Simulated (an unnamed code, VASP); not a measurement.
**NaB6 in VASP and in the unnamed code**

Contents of INCAR:

```
PREC     = Accurate       # precision mode
ENCUT    = 520            # plane-wave cutoff, eV
EDIFF    = 1E-7           # SCF threshold, eV
ISMEAR   = 0              # smearing method
SIGMA    = 0.1            # smearing width, eV
LREAL    = F              # projectors in reciprocal space
LASPH    = T              # aspherical terms in the spheres
NELM     = 80             # most SCF steps
ALGO     = Fast           # electronic algorithm
ISIF     = 2              # what is computed and relaxed
LWAVE    = F              # write WAVECAR
LCHARG   = F              # write CHGCAR
GGA      = PE             # functional
NBANDS   = 38             # bands
```

Contents of KPOINTS:

```
Automatic mesh
0
Gamma
  6 6 6
```

The input POSCAR:

```
NaB6
1.0
    2.1924213500      1.2657950600      5.3705952300
   -2.1924213500      1.2657950600      5.3705952300
    0.0000000000     -2.5315901100      5.3705952300
Na B
2 12
Direct
    0.0000000000      0.0000000000      0.0000000000
    0.5000000000      0.5000000000      0.5000000000
    0.9507010000      0.0410250000      0.3606640100
    0.1393359900      0.4589750000      0.5492990000
    0.5410250000      0.4507010000      0.8606640100
    0.5492990000      0.1393359900      0.4589750000
    0.9589750000      0.6393359900      0.0492990000
    0.3606640100      0.9507010000      0.0410250000
    0.0492990000      0.9589750000      0.6393359900
    0.4589750000      0.5492990000      0.1393359900
    0.8606640100      0.5410250000      0.4507010000
    0.4507010000      0.8606640100      0.5410250000
    0.0410250000      0.3606640100      0.9507010000
    0.6393359900      0.0492990000      0.9589750000
```

Input for the unnamed code:

```yaml
crystal:
  lattice:
    - [2.19242135, 1.26579506, 5.37059523]
    - [-2.19242135, 1.26579506, 5.37059523]
    - [0.0, -2.53159011, 5.37059523]
  atoms:
    - { symbol: Na, position: [0.0, 0.0, 0.0] }
    - { symbol: Na, position: [0.5, 0.5, 0.5] }
    - { symbol: B, position: [0.950701, 0.041025, 0.36066401] }
    - { symbol: B, position: [0.13933599, 0.458975, 0.549299] }
    - { symbol: B, position: [0.541025, 0.450701, 0.86066401] }
    - { symbol: B, position: [0.549299, 0.13933599, 0.458975] }
    - { symbol: B, position: [0.958975, 0.63933599, 0.049299] }
    - { symbol: B, position: [0.36066401, 0.950701, 0.041025] }
    - { symbol: B, position: [0.049299, 0.958975, 0.63933599] }
    - { symbol: B, position: [0.458975, 0.549299, 0.13933599] }
    - { symbol: B, position: [0.86066401, 0.541025, 0.450701] }
    - { symbol: B, position: [0.450701, 0.86066401, 0.541025] }
    - { symbol: B, position: [0.041025, 0.36066401, 0.950701] }
    - { symbol: B, position: [0.63933599, 0.049299, 0.958975] }
basis:
  ecutwfc: 420
kpoints:
  mp_grid: { grid: [6, 6, 6] }
hamiltonian:
  xc: pbe
scf:
  occupations: { method: gaussian, width: 0.1 }
  lower_state_search: "off"
output:
  forces: true
  stress: true
  eigenvalues: true
```

Alike in both runs: task single point; functional PBE; k mesh 6 × 6 × 6; occupations gaussian, width 0.1 eV; no spin polarisation.

|  | VASP | unnamed code |
| --- | --- | --- |
| version | VASP 6.6.1 | unnamed code |
| potentials or method | VASP PAW PBE potentials, release 64 (Na_pv, B) | scalar-relativistic, plane waves, PAW |
| plane-wave cutoff (eV) | 520 | 420 |
| valence electrons in the cell | 50 | 54 |

```csv
,VASP,unnamed code,unnamed code less VASP
gap on the k mesh at the Fermi level (eV),none,none,-
rms of the force components (eV/Å),1.929,1.907,-0.0214
```

Atom by atom the forces differ by 0.022 eV/Å (rms over components). A gap of «none» marks a metal or a gap that the smearing closes. VASP's potentials hold 50 valence electrons a cell and the unnamed code's 54, so a difference there can come from the potentials and not from the codes.

How long it took:

- unnamed code: 8.1 s of wall time on 1 thread of an Arm Neoverse V1, started by `dft run input.yaml --threads 1 --pin off --max-ram 2560MiB --backend cpu --events-out ev --progress --plain --runs-dir out`.

Each time is that of a single run on a host shared with other jobs, which can slow it. A time includes anything else that the run computed. The unnamed code was a development build. These times show the scale of the cost.
